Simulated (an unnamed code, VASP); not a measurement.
**One calculation of ZrGe2Pd3, two programs**

The input INCAR:

```
  ALGO = Normal
  EDIFF = 1E-7
  EDIFFG = -0.08
  ENCUT = 600
  GGA = PE
  IBRION = 2
  ISIF = 3
  ISMEAR = 0
  LASPH = T
  LCHARG = F
  LREAL = F
  LWAVE = F
  NELM = 100
  NSW = 36
  PREC = Accurate
  SIGMA = 0.2
```

The input KPOINTS:

```
k-points
0
Gamma
  4 4 3
```

Contents of POSCAR:

```
ZrGe2Pd3
1.0
    4.0367679700      0.0000000000      0.0000000000
    0.0000000000      4.0367679700      0.0000000000
    0.0000000000      0.0000000000      6.8771402900
Zr Ge Pd
1 2 3
Direct
    0.5000000000      0.5000000000      0.5000000000
    0.0000000000      0.5000000000      0.5000000000
    0.5000000000      0.0000000000      0.5000000000
    0.0000000000      0.0000000000      0.8319358700
    0.0000000000      0.0000000000      0.1680641300
    0.0000000000      0.0000000000      0.5000000000
```

Input for the unnamed code:

```yaml
crystal:
  lattice:
    - [4.03676797, 0.0, 0.0]
    - [0.0, 4.03676797, 0.0]
    - [0.0, 0.0, 6.87714029]
  atoms:
    - { symbol: Zr, position: [0.5, 0.5, 0.5] }
    - { symbol: Ge, position: [0.0, 0.5, 0.5] }
    - { symbol: Ge, position: [0.5, 0.0, 0.5] }
    - { symbol: Pd, position: [0.0, 0.0, 0.83193587] }
    - { symbol: Pd, position: [0.0, 0.0, 0.16806413] }
    - { symbol: Pd, position: [0.0, 0.0, 0.5] }
basis:
  ecutwfc: 420
kpoints:
  mp_grid: { grid: [4, 4, 3] }
hamiltonian:
  xc: pbe
scf:
  occupations: { method: gaussian, width: 0.2 }
  lower_state_search: "off"
output:
  forces: true
  stress: true
  eigenvalues: true
relax:
  adjacent_minimum: "off"
  f_tol: 0.08
  max_steps: 16
  cell: { stress_tol: 0.8 }
```

Alike in both runs: task relaxation of cell and atoms; functional PBE; k mesh 4 × 4 × 3; occupations gaussian, width 0.2 eV; no spin polarisation.

|  | VASP | unnamed code |
| --- | --- | --- |
| version | VASP 6.6.1 | unnamed code |
| potentials or method | VASP PAW PBE potentials, release 64 (Zr_sv, Ge_d, Pd), cutoff 600 eV | scalar-relativistic, plane waves, PAW |
| valence electrons in the cell | 70 | 94 |

```tsv
	VASP	unnamed code	unnamed code less VASP
gap on the k mesh at the Fermi level, each at its own relaxed structure (eV)	none	none	-
relaxed volume (Å³/atom)	33.68	34.31	+0.633
relaxed cell length with the largest relative difference (Å)	5.136	5.173	+0.0362
```

A gap of «none» marks a metal or a gap that the smearing closes. VASP's potentials hold 70 valence electrons a cell and the unnamed code's 94, so a difference there can come from the potentials and not from the codes.

The k mesh is coarse, so the values compare programs but aren't converged. Noted on VASP's run: the volume moved by over 15 %.

Time and hardware:

|  | unnamed code | VASP |
| --- | --- | --- |
| wall time | 89 s | not given |
| run on | 1 thread | 1 core |
| processor | Intel Xeon at 2.7 GHz | Intel Xeon 6975P-C (Granite Rapids) |
| launch command | `dft run input.yaml --threads 1 --pin off --max-ram 2560MiB --backend cpu --events-out ev --progress --plain --runs-dir out` | `mpirun -np 1 vasp_std > vasp.out` |

Each time is that of a single run on a host shared with other jobs, which can slow it. The unnamed code's time covers its whole relaxation, of 10 steps. The unnamed code was a development build.
